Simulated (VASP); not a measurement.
# SrTa2As4 (I422) in VASP: single point with r2SCAN+rVV10

Aim: the single point of SrTa2As4 with r2SCAN+rVV10.

Program: VASP 6.6.1. These are calculated values, not measurements. Logs are shortened: lines on timing, memory, paths and dates and some standing lists are left out, and cuts for length are marked.

### Step 1. The cell of the first run

Symmetry: I422, No. 97, tetragonal system. Conventional cell: a = 7.798 Å, b = 7.798 Å, c = 6.487 Å, α = 90.00°, β = 90.00°, γ = 90.00°. Sr (site symmetry 422) has 8 As at 3.32 Å and 4 Ta at 3.90 Å within 4.4 Å. Ta (site symmetry 222) has 4 As at 2.48 Å and 2 Ta at 3.24 Å within 3.3 Å. As (site symmetry 2) has 2 Ta at 2.48 Å and 2 Sr at 3.32 Å within 3.4 Å.

### Step 2. Single point, r2SCAN+rVV10

File POSCAR:

```
SrTa2As4
1.0
   -3.8989389304      3.8989389304      3.2435911376
    3.8989389304     -3.8989389304      3.2435911376
    3.8989389304      3.8989389304     -3.2435911376
Sr Ta As
1 2 4
Direct
    0.0000000000      0.0000000000      0.0000000000
    0.0000000000      0.5000000000      0.5000000000
    0.5000000000      0.0000000000      0.5000000000
    0.0794407134      0.9205592866      0.5000000000
    0.5794407134      0.0794407134      0.1588814268
    0.9205592866      0.4205592866      0.8411185732
    0.4205592866      0.5794407134      0.5000000000
```

File INCAR.step1:

```
  ALGO = Normal
  EDIFF = 1E-4
  ENCUT = 520
  GGA = PE
  ISMEAR = -1
  LASPH = True
  LCHARG = False
  LREAL = False
  LWAVE = True
  NBANDS = 35
  NELM = 60
  PREC = Accurate
  SIGMA = 0.03
```

File INCAR.step2:

```
  ALGO = Normal
  BPARAM = 11.95
  CPARAM = 0.0093
  EDIFF = 1E-6
  ENCUT = 520
  ISIF = 2
  ISMEAR = -1
  ISTART = 1
  IVDW_NL = 2
  LASPH = True
  LCHARG = False
  LMIXTAU = True
  LREAL = False
  LUSE_VDW = True
  LWAVE = False
  METAGGA = R2SCAN
  NBANDS = 35
  NELM = 60
  PREC = Accurate
  SIGMA = 0.03
```

File KPOINTS:

```
k-points
0
Gamma
  6 6 6
```

Potentials or basis: VASP PAW PBE potentials, release 64 (Sr_sv, Ta_pv, As).

On the command line:

```sh
cat potpaw_PBE.64/Sr_sv/POTCAR potpaw_PBE.64/Ta_pv/POTCAR potpaw_PBE.64/As/POTCAR > POTCAR
cp INCAR.step1 INCAR
mpirun -np 1 vasp_std > vasp.out
cp INCAR.step2 INCAR
mpirun -np 1 vasp_std > vasp.out
```

OUTCAR:

```text
BPARAM = 11.95
   EDIFF = 1E-6
   ENCUT = 520
   ISIF = 2
   ISMEAR = -1
   ISTART = 1
   IVDW_NL = 2
   LASPH = True
   LREAL = False
   METAGGA = R2SCAN
   NELM = 60
   PREC = Accurate

 ion  position               nearest neighbor table
   1  0.000  0.000  0.000-   5 3.32   6 3.32   4 3.32   4 3.32   7 3.32   7 3.32   6 3.32   5 3.32
                             2 3.90   2 3.90   3 3.90   3 3.90
   2  0.000  0.500  0.500-   6 2.48   5 2.48   4 2.48   7 2.48   3 3.24   3 3.24   1 3.90   1 3.90

   3  0.500  0.000  0.500-   5 2.48   6 2.48   4 2.48   7 2.48   2 3.24   2 3.24   1 3.90   1 3.90

   4  0.079  0.921  0.500-   2 2.48   3 2.48   1 3.32   1 3.32
   5  0.579  0.079  0.159-   3 2.48   2 2.48   1 3.32   1 3.32
   6  0.921  0.421  0.841-   2 2.48   3 2.48   1 3.32   1 3.32
   7  0.421  0.579  0.500-   2 2.48   3 2.48   1 3.32   1 3.32

  LATTYP: Found a body centered tetragonal cell.
 ALAT       =     7.7978778608
 C/A-ratio  =     0.8319163740

  Lattice vectors:

 A1 = (  -3.8989389304,   3.8989389304,   3.2435911376)
 A2 = (   3.8989389304,  -3.8989389304,   3.2435911376)
 A3 = (   3.8989389304,   3.8989389304,  -3.2435911376)

Analysis of symmetry for initial positions (statically):
=====================================================================
 Subroutine PRICEL returns:
 Original cell was already a primitive cell.

 Routine SETGRP: Setting up the symmetry group for a
 body centered tetragonal supercell.

 Subroutine GETGRP returns: Found  8 space group operations
 (whereof  8 operations were pure point group operations)
 out of a pool of 16 trial point group operations.

The static configuration has the point symmetry D_4 .

Analysis of symmetry for dynamics (positions and initial velocities):
=====================================================================
 Subroutine PRICEL returns:
 Original cell was already a primitive cell.

 Routine SETGRP: Setting up the symmetry group for a
 body centered tetragonal supercell.

 Subroutine GETGRP returns: Found  8 space group operations
 (whereof  8 operations were pure point group operations)
 out of a pool of 16 trial point group operations.

The dynamic configuration has the point symmetry D_4 .

 Subroutine INISYM returns: Found  8 space group operations
 (whereof  8 operations are pure point group operations),
 and found     1 'primitive' translations

----------------------------------------------------------------------------------------

                                     Primitive cell

  volume of cell :     197.2327

  direct lattice vectors                    reciprocal lattice vectors
    -3.898938930  3.898938930  3.243591138     0.000000000  0.128240018  0.154150131
     3.898938930 -3.898938930  3.243591138     0.128240018  0.000000000  0.154150131
     3.898938930  3.898938930 -3.243591138     0.128240018  0.128240018  0.000000000

  length of vectors
     6.397212911  6.397212911  6.397212911     0.200518741  0.200518741  0.181358773

  position of ions in fractional coordinates (direct lattice)
     0.000000000  0.000000000  0.000000000
     0.000000000  0.500000000  0.500000000
     0.500000000  0.000000000  0.500000000
     0.079440713  0.920559287  0.500000000
     0.579440713  0.079440713  0.158881427
     0.920559287  0.420559287  0.841118573
     0.420559287  0.579440713  0.500000000

  ion indices of the primitive-cell ions
   primitive index   ion index
                 1           1
                 2           2
                 3           3
                 4           4
                 5           5
                 6           6
                 7           7

----------------------------------------------------------------------------------------

 KPOINTS: k-points

Automatic generation of k-mesh.
 Grid dimensions read from file:
 generate k-points for:    6    6    6

 Generating k-lattice:

  Cartesian coordinates                     Fractional coordinates (reciprocal lattice)
     0.000000000  0.021373336  0.025691689     0.166666667  0.000000000  0.000000000
     0.021373336  0.000000000  0.025691689     0.000000000  0.166666667  0.000000000
     0.021373336  0.021373336  0.000000000     0.000000000  0.000000000  0.166666667

  Length of vectors
     0.033419790  0.033419790  0.030226462

  Shift w.r.t. Gamma in fractional coordinates (k-lattice)
     0.000000000  0.000000000  0.000000000

 Subroutine IBZKPT returns following result:
 ===========================================

 Found     30 irreducible k-points:

 Following reciprocal coordinates:
            Coordinates               Weight
  0.000000  0.000000  0.000000      1.000000
  0.166667  0.000000 -0.000000      8.000000
  0.333333  0.000000 -0.000000      8.000000
  0.500000 -0.000000  0.000000      4.000000
  0.166667  0.166667 -0.000000      8.000000
  0.333333  0.166667 -0.000000     16.000000
[... 16 lines left out ...]
 -0.333333 -0.333333  0.166667      8.000000
 -0.166667 -0.333333  0.166667      8.000000
 [... further k-points ...]
   k-points           NKPTS =     30   k-points in BZ     NKDIM =     30   number of bands    NBANDS=     35
   number of dos      NEDOS =    301   number of ions     NIONS =      7
   total plane-waves  NPLWV = 110592
   dimension x,y,z NGX =    48 NGY =   48 NGZ =   48
   dimension x,y,z NGXF=    96 NGYF=   96 NGZF=   96
   ions per type =               1   2   4
   NGX,Y,Z   is equivalent  to a cutoff of  12.47, 12.47, 12.47 a.u.
   NGXF,Y,Z  is equivalent  to a cutoff of  24.95, 24.95, 24.95 a.u.
 SYSTEM =  unknown system
   PREC   = accura    normal or accurate (medium, high low for compatibility)
   ISTART =      1    job   : 0-new  1-cont  2-samecut
   ICHARG =      0    charge: 1-file 2-atom 10-const
   ISPIN  =      1    spin polarized calculation?
   LNONCOLLINEAR =      F non collinear calculations
   LSORBIT =      F    spin-orbit coupling
   LASPH  =      T    aspherical Exc in radial PAW
   ENCUT  =  520.0 eV  38.22 Ry    6.18 a.u.  11.89 11.89 11.89*2*pi/ulx,y,z
   NELM   =     60;   NELMIN=  2; NELMDL=  0     # of ELM steps
   EDIFF  = 0.1E-05   stopping-criterion for ELM
   LREAL  =      F    real-space projection
   EDIFFG = 0.1E-04   stopping-criterion for IOM
   NSW    =      0    number of steps for IOM
   IBRION =     -1    ionic relax: 0-MD 1-quasi-New 2-CG
   NFREE  =      0    steps in history (QN), initial steepest desc. (CG)
   ISIF   =      2    stress and relaxation
   ISYM   =      2    0-nonsym 1-usesym 2-fastsym
   POTIM  = 0.5000    time-step for ionic-motion
   TEBEG  =    0.0;   TEEND  =   0.0 temperature during run
   PSTRESS=    0.0 pullay stress
   NELECT =      52.0000    total number of electrons
   NUPDOWN=      -1.0000    fix difference up-down
   EMIN   =  10.00;   EMAX   =-10.00  energy-range for DOS
   EFERMI =   0.00;   METHOD = LEGACY
   ISMEAR =    -1;   SIGMA  =   0.03  broadening in eV -4-tet -1-fermi 0-gaus
   EFERMI_NEDOS =   21; number of points for ismear=-14 and -15
   IALGO  =     38    algorithm
   IMIX   =      4    mixing-type and parameters
     AMIX     =   0.40;   BMIX     =  1.00
     AMIX_MAG =   1.60;   BMIX_MAG =  1.00
  volume/ion in A,a.u.               =      28.18       190.14
  Fermi-wavevector in a.u.,A,eV,Ry     =   1.049743  1.983726 14.993079  1.101960
  Thomas-Fermi vector in A             =   2.184718
   LORBIT       =      0    0 simple, 1 ext, 2 COOP (PROOUT), +10 PAW based schemes
   METAGGA = R2SCAN    functional components
   LHFCALC =     F    Hartree Fock is set to
   AEXX    =    0.0000 exact exchange contribution
   IVDW_NL    =     2    kernel type
   BPARAM     =11.9500
   IVDW    =     0    specifies the selected vdW correction
   LEPSILON=     F    determine dielectric tensor
   LRPA    =     F    only Hartree local field effects (RPA)
 non-spin polarized calculation
  energy-cutoff  :      520.00
  volume of cell :      197.23
 maximum number of plane-waves:      5360
   NGX = 23   NGY = 23   NGZ = 23

 number of electron      51.9999997 magnetization

 Free energy of the ion-electron system (eV)
  ---------------------------------------------------
  ext. energy  EPLUGINS =         0.00000000
  ---------------------------------------------------
  free energy    TOTEN  =      -171.96037024 eV

  energy without entropy =     -171.95787383  energy(sigma->0) =     -171.95912204

 E-fermi :   2.3759     XC(G=0):  -9.5937

 val. band max:        2.3182488039   @ k =   0.5000   0.5000   0.5000
 cond. band min:       2.3914326694   @ k =   0.5000   0.5000   0.1667
 fundamental gap:      0.0731838655
 Fermi energy:         2.3759339835

 k-point     1 :       0.0000    0.0000    0.0000
  band No.  band energies     occupation
      1     -34.2018      2.00000
      2     -33.7281      2.00000
      3     -33.7281      2.00000
      4     -33.6770      2.00000
      5     -33.6770      2.00000
      6     -33.6484      2.00000
[... 27 lines left out ...]
     34       5.8853      0.00000
     35       6.1840      0.00000

 k-point     2 :       0.1667    0.0000   -0.0000
  band No.  band energies     occupation
      1     -34.2019      2.00000
      2     -33.7290      2.00000
      3     -33.7240      2.00000
      4     -33.6810      2.00000
      5     -33.6761      2.00000
      6     -33.6299      2.00000
[... 27 lines left out ...]
     34       5.9612      0.00000
     35       6.5397      0.00000

 k-point     3 :       0.3333    0.0000   -0.0000
  band No.  band energies     occupation
      1     -34.2020      2.00000
      2     -33.7278      2.00000
      3     -33.7177      2.00000
      4     -33.6873      2.00000
      5     -33.6772      2.00000
      6     -33.5791      2.00000
[... 27 lines left out ...]
     34       5.9506      0.00000
     35       6.7433      0.00000
[... 723 lines left out ...]
 k-point    23 :      -0.3333   -0.3333    0.1667
  band No.  band energies     occupation
      1     -34.2019      2.00000
      2     -33.7280      2.00000
      3     -33.7179      2.00000
      4     -33.6872      2.00000
      5     -33.6771      2.00000
      6     -33.5791      2.00000
[... 27 lines left out ...]
     34       6.5614      0.00000
     35       6.6603      0.00000

 k-point    24 :      -0.1667   -0.3333    0.1667
  band No.  band energies     occupation
      1     -34.2018      2.00000
      2     -33.7271      2.00000
      3     -33.7140      2.00000
      4     -33.6912      2.00000
      5     -33.6780      2.00000
      6     -33.5089      2.00000
[... 27 lines left out ...]
     34       6.0736      0.00000
     35       6.7735      0.00000

 [... further k-points ...]

------------------------ aborting loop because EDIFF is reached ----------------------------------------

  FORCE on cell =-STRESS in cart. coord.  units (eV):
  Direction    XX          YY          ZZ          XY          YZ          ZX
  --------------------------------------------------------------------------------------
  -------------------------------------------------------------------------------------
  Total        0.3385222      0.3385222      0.4266291      0.0000000      0.0000000      0.0000000
  in kB        2.7499119      2.7499119      3.4656293      0.0000000      0.0000000      0.0000000
  external PRESSURE =       2.9884844 kB  Pullay stress =       0.0000000 kB

 VOLUME and BASIS-vectors are now :
 -----------------------------------------------------------------------------
  energy-cutoff  :      520.00
  volume of cell :      197.23
      direct lattice vectors                 reciprocal lattice vectors
    -3.898938930  3.898938930  3.243591138     0.000000000  0.128240018  0.154150131
     3.898938930 -3.898938930  3.243591138     0.128240018  0.000000000  0.154150131
     3.898938930  3.898938930 -3.243591138     0.128240018  0.128240018  0.000000000

 POSITION                                       TOTAL-FORCE (eV/Angst)
 -----------------------------------------------------------------------------------
      0.00000      0.00000      0.00000         0.000000     -0.000000      0.000000
      3.89894      0.00000      0.00000         0.000000     -0.000000      0.000000
      0.00000      3.89894      0.00000         0.000000     -0.000000      0.000000
      5.22894     -1.33000      1.62180         0.028636     -0.028636      0.000000
     -1.33000      2.56894      1.62180        -0.028636     -0.028636     -0.000000
      1.33000      5.22894      1.62180         0.028636      0.028636     -0.000000
      2.56894      1.33000      1.62180        -0.028636      0.028636      0.000000
 -----------------------------------------------------------------------------------
    total drift:                                0.000000     -0.000000      0.000000

  FREE ENERGIE OF THE ION-ELECTRON SYSTEM (eV)
  ---------------------------------------------------
  free  energy   TOTEN  =      -171.9603702442 eV

  energy  without entropy=     -171.9578738311  energy(sigma->0) =     -171.95912204
```

Wall time 14 min (1 thread of AMD EPYC 9R14 (Zen 4), shared host); peak memory 0.85 GiB.

What came out:

```
Free energy            : -171.9604 eV
Pressure               : 0.3 GPa
Largest force          : 0.040 eV/Å
Band gap on the k mesh : zero (bands 26 and 27 overlap by 0.23 eV)
```

Forces in eV/Å, atoms in the order of the input:
```
Sr   0.000  0.000  0.000
Ta   0.000  0.000  0.000
Ta   0.000  0.000  0.000
As   0.029 -0.029  0.000
As  -0.029 -0.029  0.000
As   0.029  0.029  0.000
As  -0.029  0.029  0.000
```

Levels at points of the mesh, in eV from the Fermi level:
```
           k point  band 23  band 24  band 25  band 26  band 27  band 28  band 29  band 30
(0.00, 0.00, 0.00)    -1.62    -1.28    -1.28    -0.86     0.13     1.33     1.33     1.84
(0.50, 0.00, 0.00)    -1.37    -1.25    -1.22    -0.89     0.84     0.87     1.87     1.94
(0.50, 0.50, 0.00)    -1.22    -1.09    -0.86    -0.58    -0.16     0.57     1.47     1.61
(0.50, 0.50, 0.50)    -0.98    -0.48    -0.06    -0.06     0.31     0.63     0.93     2.20
```

Caveat: the PAW data sets were made with another functional, which shifts forces and pressure a little; spin-orbit coupling is left out, which moves the levels of the heavy elements.

The gap in the log of VASP goes by the Fermi energy; the results here count the filled bands.